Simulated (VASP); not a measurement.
# BAs (Imm2) in VASP: notebook

The runs below take BAs through single point, with PBE.

Everything below comes from runs of VASP 6.6.1. Logs are shortened: lines on timing, memory, paths and dates and some standing lists are left out, and cuts for length are marked.

## 1. The cell of the first run

Symmetry: Imm2, No. 44, orthorhombic system. The conventional cell has a = 3.378 Å, b = 3.378 Å, c = 4.777 Å, α = 90.00°, β = 90.00°, γ = 90.00°. B (site symmetry mm2) has 4 As at 2.06 to 2.07 Å within 2.7 Å. As (site symmetry mm2) has 4 B at 2.06 to 2.07 Å within 2.7 Å.

## 2. Single point, PBE

File INCAR:

```
  PREC = Accurate
  ENCUT = 500
  EDIFF = 1E-6
  ISMEAR = -1
  SIGMA = 0.02
  LREAL = F
  LASPH = T
  NELM = 120
  ALGO = Normal
  ISIF = 2
  LWAVE = F
  LCHARG = F
  GGA = PE
  NBANDS = 11
  GGA_COMPAT = F
```

File KPOINTS:

```
regular mesh
0
Gamma
  6 6 6
```

File POSCAR:

```
BAs
1.0
    0.0000000000      2.3885000000      2.3885000000
    2.3885000000      0.0000000000      2.3885000000
    2.3885000000      2.3885000000      0.0000000000
B As
1 1
Direct
    0.0020933640     -0.0020933640     -0.0020933640
    0.2500000000      0.2500000000      0.2500000000
```

Potentials or basis: VASP PAW PBE potentials, release 64 (B, As).

Run with:

```bash
cat potpaw_PBE.64/B/POTCAR potpaw_PBE.64/As/POTCAR > POTCAR
mpirun -np 1 vasp_std > vasp.out
```

OUTCAR:

```text
PREC = Accurate
   ENCUT = 500
   EDIFF = 1E-6
   ISMEAR = -1
   LREAL = F
   LASPH = T
   NELM = 120
   ISIF = 2
   GGA = PE

 ion  position               nearest neighbor table
   1  0.002  0.998  0.998-   2 2.06   2 2.06   2 2.07   2 2.07
   2  0.250  0.250  0.250-   1 2.06   1 2.06   1 2.07   1 2.07

  LATTYP: Found a face centered cubic cell.
 ALAT       =     4.7770000000

  Lattice vectors:

 A1 = (   0.0000000000,   2.3885000000,   2.3885000000)
 A2 = (   2.3885000000,   0.0000000000,   2.3885000000)
 A3 = (   2.3885000000,   2.3885000000,   0.0000000000)

Analysis of symmetry for initial positions (statically):
=====================================================================
 Subroutine PRICEL returns:
 Original cell was already a primitive cell.

 Routine SETGRP: Setting up the symmetry group for a
 face centered cubic supercell.

 Subroutine GETGRP returns: Found  4 space group operations
 (whereof  4 operations were pure point group operations)
 out of a pool of 48 trial point group operations.

The static configuration has the point symmetry C_2v.

Analysis of symmetry for dynamics (positions and initial velocities):
=====================================================================
 Subroutine PRICEL returns:
 Original cell was already a primitive cell.

 Routine SETGRP: Setting up the symmetry group for a
 face centered cubic supercell.

 Subroutine GETGRP returns: Found  4 space group operations
 (whereof  4 operations were pure point group operations)
 out of a pool of 48 trial point group operations.

The dynamic configuration has the point symmetry C_2v.

 Subroutine INISYM returns: Found  4 space group operations
 (whereof  4 operations are pure point group operations),
 and found     1 'primitive' translations

----------------------------------------------------------------------------------------

                                     Primitive cell

  volume of cell :      27.2525

  direct lattice vectors                    reciprocal lattice vectors
     0.000000000  2.388500000  2.388500000    -0.209336404  0.209336404  0.209336404
     2.388500000  0.000000000  2.388500000     0.209336404 -0.209336404  0.209336404
     2.388500000  2.388500000  0.000000000     0.209336404  0.209336404 -0.209336404

  length of vectors
     3.377849094  3.377849094  3.377849094     0.362581287  0.362581287  0.362581287

  position of ions in fractional coordinates (direct lattice)
     0.002093364  0.997906636  0.997906636
[... 80 lines left out ...]
   EDIFFG = 0.1E-04   stopping-criterion for IOM
   NSW    =      0    number of steps for IOM
   IBRION =     -1    ionic relax: 0-MD 1-quasi-New 2-CG
   NFREE  =      0    steps in history (QN), initial steepest desc. (CG)
   ISIF   =      2    stress and relaxation
   ISYM   =      2    0-nonsym 1-usesym 2-fastsym
   POTIM  = 0.5000    time-step for ionic-motion
   TEBEG  =    0.0;   TEEND  =   0.0 temperature during run
   PSTRESS=    0.0 pullay stress
   NELECT =       8.0000    total number of electrons
   NUPDOWN=      -1.0000    fix difference up-down
   EMIN   =  10.00;   EMAX   =-10.00  energy-range for DOS
   EFERMI =   0.00;   METHOD = LEGACY
   ISMEAR =    -1;   SIGMA  =   0.02  broadening in eV -4-tet -1-fermi 0-gaus
   EFERMI_NEDOS =   21; number of points for ismear=-14 and -15
   IALGO  =     38    algorithm
   IMIX   =      4    mixing-type and parameters
     AMIX     =   0.40;   BMIX     =  1.00
     AMIX_MAG =   1.60;   BMIX_MAG =  1.00
  volume/ion in A,a.u.               =      13.63        91.95
  Fermi-wavevector in a.u.,A,eV,Ry     =   1.088018  2.056057 16.106360  1.183784
  Thomas-Fermi vector in A             =   2.224191
   LORBIT       =      0    0 simple, 1 ext, 2 COOP (PROOUT), +10 PAW based schemes
   GGA     = PE    functional components
   LHFCALC =     F    Hartree Fock is set to
   AEXX    =    0.0000 exact exchange contribution
   IVDW    =     0    specifies the selected vdW correction
   LEPSILON=     F    determine dielectric tensor
   LRPA    =     F    only Hartree local field effects (RPA)
 non-spin polarized calculation
  energy-cutoff  :      500.00
  volume of cell :       27.25
 maximum number of plane-waves:       701
 NGX is ok and might be reduce to    28
   NGX = 13   NGY = 13   NGZ = 13

 number of electron       8.0000000 magnetization

 Free energy of the ion-electron system (eV)
  ---------------------------------------------------
  ext. energy  EPLUGINS =         0.00000000
  ---------------------------------------------------
  free energy    TOTEN  =       -11.38652434 eV

  energy without entropy =      -11.38652434  energy(sigma->0) =      -11.38652434

 E-fermi :   6.6086     XC(G=0): -10.5810

 val. band max:        6.2030267573   @ k =   0.0000   0.0000   0.0000
 cond. band min:       7.4044143931   @ k =   0.0000   0.3333   0.3333
 fundamental gap:      1.2013876357
 Fermi energy:         6.6085915079

 k-point     1 :       0.0000    0.0000    0.0000
  band No.  band energies     occupation
      1      -9.2707      2.00000
      2       6.0620      2.00000
      3       6.1330      2.00000
      4       6.2030      2.00000
      5       9.3520      0.00000
      6       9.4058      0.00000
      7       9.4610      0.00000
      8      10.8197      0.00000
      9      15.7140      0.00000
     10      19.0789      0.00000
     11      19.0791      0.00000
[... 309 lines left out ...]
 k-point    24 :      -0.3333   -0.1667   -0.1667
  band No.  band energies     occupation
      1      -8.0859      2.00000
      2       1.6299      2.00000
      3       2.8343      2.00000
      4       5.1875      2.00000
      5      10.1046      0.00000
      6      10.7479      0.00000
      7      11.5127      0.00000
      8      13.1034      0.00000
      9      15.9882      0.00000
     10      18.3915      0.00000
     11      19.2570      0.00000

 [... further k-points ...]
[... 5 lines left out ...]
  --------------------------------------------------------------------------------------
  -------------------------------------------------------------------------------------
  Total        0.5898144      0.5913636      0.5913636      0.0000000     -0.0754555      0.0000000
  in kB       34.6752994     34.7663754     34.7663754      0.0000000     -4.4360414      0.0000000
  external PRESSURE =      34.7360168 kB  Pullay stress =       0.0000000 kB

 VOLUME and BASIS-vectors are now :
 -----------------------------------------------------------------------------
  energy-cutoff  :      500.00
  volume of cell :       27.25
      direct lattice vectors                 reciprocal lattice vectors
     0.000000000  2.388500000  2.388500000    -0.209336404  0.209336404  0.209336404
     2.388500000  0.000000000  2.388500000     0.209336404 -0.209336404  0.209336404
     2.388500000  2.388500000  0.000000000     0.209336404  0.209336404 -0.209336404

 POSITION                                       TOTAL-FORCE (eV/Angst)
 -----------------------------------------------------------------------------------
      4.76700      2.38850      2.38850         0.169195      0.000000      0.000000
      1.19425      1.19425      1.19425        -0.169195      0.000000      0.000000
 -----------------------------------------------------------------------------------
    total drift:                                0.000005     -0.000000     -0.000000

  FREE ENERGIE OF THE ION-ELECTRON SYSTEM (eV)
  ---------------------------------------------------
  free  energy   TOTEN  =       -11.3865243359 eV

  energy  without entropy=      -11.3865243359  energy(sigma->0) =      -11.38652434
```

OSZICAR:

```text
N       E                     dE             d eps       ncg     rms          rms(c)
DAV:   1     0.110844198906E+02    0.11084E+02   -0.35967E+03  1020   0.615E+02
DAV:   2    -0.114214269110E+02   -0.22506E+02   -0.21717E+02  1407   0.101E+02
DAV:   3    -0.120295147870E+02   -0.60809E+00   -0.60663E+00  1269   0.155E+01
DAV:   4    -0.120310416448E+02   -0.15269E-02   -0.15268E-02  1121   0.904E-01
DAV:   5    -0.120310439006E+02   -0.22558E-05   -0.22561E-05  1220   0.363E-02    0.494E+00
DAV:   6    -0.114530978970E+02    0.57795E+00   -0.15936E+00  1090   0.513E+00    0.240E+00
DAV:   7    -0.113929037883E+02    0.60194E-01   -0.19366E-01  1183   0.216E+00    0.988E-01
DAV:   8    -0.113860423950E+02    0.68614E-02   -0.20600E-02  1141   0.816E-01    0.990E-02
DAV:   9    -0.113863579704E+02   -0.31558E-03   -0.77944E-04  1174   0.161E-01    0.591E-02
DAV:  10    -0.113865183901E+02   -0.16042E-03   -0.19658E-04  1061   0.857E-02    0.121E-02
DAV:  11    -0.113865241540E+02   -0.57638E-05   -0.52527E-06  1244   0.154E-02    0.104E-02
DAV:  12    -0.113865243359E+02   -0.18192E-06   -0.27181E-06  1039   0.903E-03
   1 F= -.11386524E+02 E0= -.11386524E+02  d E =-.637237E-11
```

stdout:

```text
POSCAR found type information on POSCAR B As
 POSCAR found :  2 types and       2 ions
 scaLAPACK will be used
 LDA part: xc-table for (Slater+PW92), standard interpolation
 POSCAR, INCAR and KPOINTS ok, starting setup
 FFT: planning ... GRIDC
 FFT: planning ... GRID_SOFT
 FFT: planning ... GRID
 WAVECAR not read
 entering main loop
```

It took 6.6 s on 1 thread of Intel Xeon 6975P-C (Granite Rapids), shared host; peak memory 0.15 GiB.

Results:

```yaml
Free_energy: -11.3865 eV
Pressure: 3.5 GPa
Largest_force: 0.169 eV/Å
Band_gap_on_the_k_mesh: 1.20 eV, indirect (least direct gap 3.15 eV)
```

Forces on the atoms (eV/Å):
```
B    0.169  0.000  0.000
As  -0.169  0.000  0.000
```

Stress tensor (GPa, compression positive):
```
 3.47  0.00  0.00
 0.00  3.48 -0.44
 0.00 -0.44  3.48
```

[end of part 1 of 2]
